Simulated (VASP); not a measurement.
# GaAs (F-43m) in VASP: notebook

The runs below take GaAs through single point, relaxation of cell and atoms, with PBEsol.

All numbers are computed with VASP 6.6.1; they aren't measurements. Logs are shortened: lines on timing, memory, paths and dates and some standing lists are left out, and cuts for length are marked.

## (1) The cell of the first run

It takes space group F-43m (No. 216, cubic). Conventional cell: a = 5.658 Å, b = 5.658 Å, c = 5.658 Å, α = 90.00°, β = 90.00°, γ = 90.00°. Within 3.2 Å of Ga (site symmetry -43m) lie 4 As at 2.45 Å. As (site symmetry -43m) has 4 Ga at 2.45 Å within 3.2 Å.

## (2) Single point, PBEsol, non-collinear spin, zero start, spin-orbit coupling

File INCAR:

```
ALGO     = Normal         # electronic algorithm
EDIFF    = 1E-6           # SCF threshold, eV
ENCUT    = 520            # plane-wave cutoff, eV
GGA      = PS             # functional
GGA_COMPAT= False        
ISIF     = 2              # what is computed and relaxed
ISMEAR   = -1             # smearing method
LASPH    = True           # aspherical terms in the spheres
LCHARG   = False          # write CHGCAR
LORBIT   = 11             # projections on sites
LORBMOM  = True         
LREAL    = False          # projectors in reciprocal space
LSORBIT  = True           # spin-orbit coupling
LWAVE    = False          # write WAVECAR
MAGMOM   = 0 0 0 0 0 0    # initial moments
NBANDS   = 30             # bands
NELM     = 150            # most SCF steps
PREC     = Accurate       # precision mode
SIGMA    = 0.02           # smearing width, eV
```

File KPOINTS:

```
k-points
0
Gamma
  12 12 12
```

File POSCAR:

```
GaAs
1.0
    0.0000000000      2.8291375219      2.8291375219
    2.8291375219      0.0000000000      2.8291375219
    2.8291375219      2.8291375219      0.0000000000
Ga As
1 1
Direct
    0.0000000000      0.0000000000      0.0000000000
    0.7500000000      0.7500000000      0.7500000000
```

Potentials or basis: VASP PAW PBE potentials, release 64 (Ga_d, As).

Started as:

```console
cat potpaw_PBE.64/Ga_d/POTCAR potpaw_PBE.64/As/POTCAR > POTCAR
mpirun -np 1 vasp_ncl > vasp.out
```

OUTCAR:

```text
EDIFF = 1E-6
   ENCUT = 520
   GGA = PS
   ISIF = 2
   ISMEAR = -1
   LASPH = True
   LORBIT = 11
   LREAL = False
   LSORBIT = True
   NELM = 150
   PREC = Accurate

 ion  position               nearest neighbor table
   1  0.000  0.000  0.000-   2 2.45   2 2.45   2 2.45   2 2.45
   2  0.750  0.750  0.750-   1 2.45   1 2.45   1 2.45   1 2.45

  LATTYP: Found a face centered cubic cell.
 ALAT       =     5.6582750438

  Lattice vectors:

 A1 = (   0.0000000000,   2.8291375219,   2.8291375219)
 A2 = (   2.8291375219,   0.0000000000,   2.8291375219)
 A3 = (   2.8291375219,   2.8291375219,   0.0000000000)

Analysis of symmetry for initial positions (statically):
=====================================================================
 Subroutine PRICEL returns:
 Original cell was already a primitive cell.

 Routine SETGRP: Setting up the symmetry group for a
 face centered cubic supercell.

 Subroutine GETGRP returns: Found 24 space group operations
 (whereof 24 operations were pure point group operations)
 out of a pool of 48 trial point group operations.

The static configuration has the point symmetry T_d .

Analysis of symmetry for dynamics (positions and initial velocities):
=====================================================================
 Subroutine PRICEL returns:
 Original cell was already a primitive cell.

 Routine SETGRP: Setting up the symmetry group for a
 face centered cubic supercell.

 Subroutine GETGRP returns: Found 24 space group operations
 (whereof 24 operations were pure point group operations)
 out of a pool of 48 trial point group operations.

The dynamic configuration has the point symmetry T_d .

Analysis of structural, dynamic, and magnetic symmetry:
=====================================================================
 Subroutine PRICEL returns:
 Original cell was already a primitive cell.

 Routine SETGRP: Setting up the symmetry group for a
 face centered cubic supercell.

 Subroutine GETGRP returns: Found 24 space group operations
 (whereof 24 operations were pure point group operations)
 out of a pool of 48 trial point group operations.

The overall configuration has the point symmetry T_d .

 Subroutine INISYM returns: Found 24 space group operations
 (whereof 24 operations are pure point group operations),
 and found     1 'primitive' translations

----------------------------------------------------------------------------------------

                                     Primitive cell

  volume of cell :      45.2889

  direct lattice vectors                    reciprocal lattice vectors
     0.000000000  2.829137522  2.829137522    -0.176732307  0.176732307  0.176732307
     2.829137522  0.000000000  2.829137522     0.176732307 -0.176732307  0.176732307
     2.829137522  2.829137522  0.000000000     0.176732307  0.176732307 -0.176732307

  length of vectors
     4.001004653  4.001004653  4.001004653     0.306109334  0.306109334  0.306109334

  position of ions in fractional coordinates (direct lattice)
     0.000000000  0.000000000  0.000000000
     0.750000000  0.750000000  0.750000000

  ion indices of the primitive-cell ions
   primitive index   ion index
                 1           1
                 2           2

----------------------------------------------------------------------------------------

 KPOINTS: k-points

Automatic generation of k-mesh.
 Grid dimensions read from file:
 generate k-points for:   12   12   12

 Generating k-lattice:

  Cartesian coordinates                     Fractional coordinates (reciprocal lattice)
    -0.014727692  0.014727692  0.014727692     0.083333333  0.000000000  0.000000000
     0.014727692 -0.014727692  0.014727692     0.000000000  0.083333333  0.000000000
[... 91 lines left out ...]
 maximum number of plane-waves:      2486
 NGX is ok and might be reduce to    30
   NGX = 15   NGY = 15   NGZ = 15

 number of electron      17.9999993 magnetization      -0.0000000      0.0000000     -0.0000000

 number of electron      17.9999993 magnetization       0.0000000     -0.0000000      0.0000000

 number of electron      17.9999993 magnetization       0.0000000      0.0000000      0.0000000

 number of electron      17.9999993 magnetization      -0.0000000     -0.0000000     -0.0000000

 Free energy of the ion-electron system (eV)
  ---------------------------------------------------
  ext. energy  EPLUGINS =         0.00000000
  ---------------------------------------------------
  free energy    TOTEN  =        -9.11043454 eV

  energy without entropy =       -9.11043438  energy(sigma->0) =       -9.11043446

 E-fermi :   4.0616     XC(G=0):  -9.7622

 val. band max:        3.8895135978   @ k =   0.0000   0.0000   0.0000
 cond. band min:       4.2195771055   @ k =   0.0000   0.0000   0.0000
 fundamental gap:      0.3300635077
 Fermi energy:         4.0616009414

 k-point     1 :       0.0000    0.0000    0.0000
  band No.  band energies     occupation
      1     -11.2320      1.00000
      2     -11.2320      1.00000
      3     -11.2320      1.00000
      4     -11.2320      1.00000
      5     -10.8080      1.00000
      6     -10.8080      1.00000
[... 781 lines left out ...]
     29      14.2237      0.00000
     30      14.2255      0.00000

 [... further k-points ...]
[... 5 lines left out ...]
  --------------------------------------------------------------------------------------
  -------------------------------------------------------------------------------------
  Total        0.0498128      0.0498128      0.0498128     -0.0000000     -0.0000000      0.0000000
  in kB        1.7622154      1.7622154      1.7622154     -0.0000000     -0.0000000      0.0000000
  external PRESSURE =       1.7622154 kB  Pullay stress =       0.0000000 kB

 VOLUME and BASIS-vectors are now :
 -----------------------------------------------------------------------------
  energy-cutoff  :      520.00
  volume of cell :       45.29
      direct lattice vectors                 reciprocal lattice vectors
     0.000000000  2.829137522  2.829137522    -0.176732307  0.176732307  0.176732307
     2.829137522  0.000000000  2.829137522     0.176732307 -0.176732307  0.176732307
     2.829137522  2.829137522  0.000000000     0.176732307  0.176732307 -0.176732307

 POSITION                                       TOTAL-FORCE (eV/Angst)
 -----------------------------------------------------------------------------------
      0.00000      0.00000      0.00000         0.000000     -0.000000     -0.000000
      4.24371      4.24371      4.24371        -0.000000      0.000000      0.000000
 -----------------------------------------------------------------------------------
    total drift:                                0.000000      0.000000     -0.000000

  FREE ENERGIE OF THE ION-ELECTRON SYSTEM (eV)
  ---------------------------------------------------
  free  energy   TOTEN  =        -9.1104345354 eV

  energy  without entropy=       -9.1104343758  energy(sigma->0) =       -9.11043446

 orbital moment (x)

 # of ion     p       d       tot
 ----------------------------------------
  1         0.000   0.000   0.000
  2         0.000   0.000   0.000
 ----------------------------------------
            0.000   0.000   0.000

 orbital moment (y)

 # of ion     p       d       tot
 ----------------------------------------
  1         0.000  -0.000  -0.000
  2         0.000   0.000   0.000
 ----------------------------------------
            0.000  -0.000   0.000

 orbital moment (z)

 # of ion     p       d       tot
 ----------------------------------------
  1         0.000   0.000   0.000
  2         0.000   0.000   0.000
 ----------------------------------------
            0.000   0.000   0.000

 Spin-Orbit-Coupling matrix elements

 Ion:    1  E_soc:     -0.0120366
 l=   1
     0.0000000    -0.0011691    -0.0011691
    -0.0011691     0.0000000    -0.0011691
    -0.0011691    -0.0011691     0.0000000
 l=   2
     0.0000000    -0.0001663     0.0000000    -0.0001663    -0.0006707
    -0.0001663     0.0000000    -0.0005030    -0.0001663    -0.0001677
     0.0000000    -0.0005030     0.0000000    -0.0005030     0.0000000
    -0.0001663    -0.0001663    -0.0005030     0.0000000    -0.0001677
    -0.0006707    -0.0001677     0.0000000    -0.0001677     0.0000000
 l=   3
     0.0000000     0.0000000     0.0000000     0.0000000     0.0000000     0.0000000     0.0000000
     0.0000000     0.0000000     0.0000000     0.0000000     0.0000000     0.0000000     0.0000000
     0.0000000     0.0000000     0.0000000     0.0000000     0.0000000     0.0000000     0.0000000
     0.0000000     0.0000000     0.0000000     0.0000000     0.0000000     0.0000000     0.0000000
     0.0000000     0.0000000     0.0000000     0.0000000     0.0000000     0.0000000     0.0000000
     0.0000000     0.0000000     0.0000000     0.0000000     0.0000000     0.0000000     0.0000000
     0.0000000     0.0000000     0.0000000     0.0000000     0.0000000     0.0000000     0.0000000

 Ion:    2  E_soc:     -0.0240920
 l=   1
     0.0000000    -0.0040079    -0.0040079
    -0.0040079     0.0000000    -0.0040079
    -0.0040079    -0.0040079     0.0000000
 l=   2
     0.0000000    -0.0000035     0.0000000    -0.0000035    -0.0000039
    -0.0000035     0.0000000    -0.0000029    -0.0000035    -0.0000010
     0.0000000    -0.0000029     0.0000000    -0.0000029     0.0000000
    -0.0000035    -0.0000035    -0.0000029     0.0000000    -0.0000010
    -0.0000039    -0.0000010     0.0000000    -0.0000010     0.0000000
 l=   3
     0.0000000     0.0000000     0.0000000     0.0000000     0.0000000     0.0000000     0.0000000
     0.0000000     0.0000000     0.0000000     0.0000000     0.0000000     0.0000000     0.0000000
     0.0000000     0.0000000     0.0000000     0.0000000     0.0000000     0.0000000     0.0000000
     0.0000000     0.0000000     0.0000000     0.0000000     0.0000000     0.0000000     0.0000000
     0.0000000     0.0000000     0.0000000     0.0000000     0.0000000     0.0000000     0.0000000
     0.0000000     0.0000000     0.0000000     0.0000000     0.0000000     0.0000000     0.0000000
     0.0000000     0.0000000     0.0000000     0.0000000     0.0000000     0.0000000     0.0000000

 total charge

# of ion       s       p       d       tot
------------------------------------------
    1        0.884   0.800   9.994  11.678
    2        1.213   1.588   0.031   2.832
--------------------------------------------------
tot          2.097   2.388  10.025  14.510

 magnetization (x)

# of ion       s       p       d       tot
------------------------------------------
    1       -0.000  -0.000   0.000  -0.000
    2        0.000   0.000   0.000   0.000
--------------------------------------------------
tot         -0.000  -0.000   0.000  -0.000

 magnetization (y)

# of ion       s       p       d       tot
------------------------------------------
    1       -0.000   0.000  -0.000  -0.000
    2        0.000   0.000   0.000   0.000
--------------------------------------------------
tot         -0.000   0.000   0.000  -0.000

 magnetization (z)

# of ion       s       p       d       tot
------------------------------------------
    1       -0.000   0.000  -0.000   0.000
    2        0.000   0.000   0.000   0.000
--------------------------------------------------
tot         -0.000   0.000  -0.000   0.000
```

Wall time 2.6 min (1 thread of Intel Xeon Platinum 8559C (Emerald Rapids), shared host); peak memory 0.43 GiB.

What came out:

| Quantity | Value |
| --- | --- |
| Free energy | -9.1104 eV |
| Pressure | 0.2 GPa |
| Net moment | 0.00 μB per cell |
| Valence electrons inside the program's atomic spheres | Ga 11.68; As 2.83 |

Moments on the atoms (μB; x, y, z):
```
Ga  0.00 0.00 0.00
As  0.00 0.00 0.00
```

Caveat: the PAW data sets were made with another functional, which shifts forces and pressure a little.

(Part 1 of 3 ends here.)
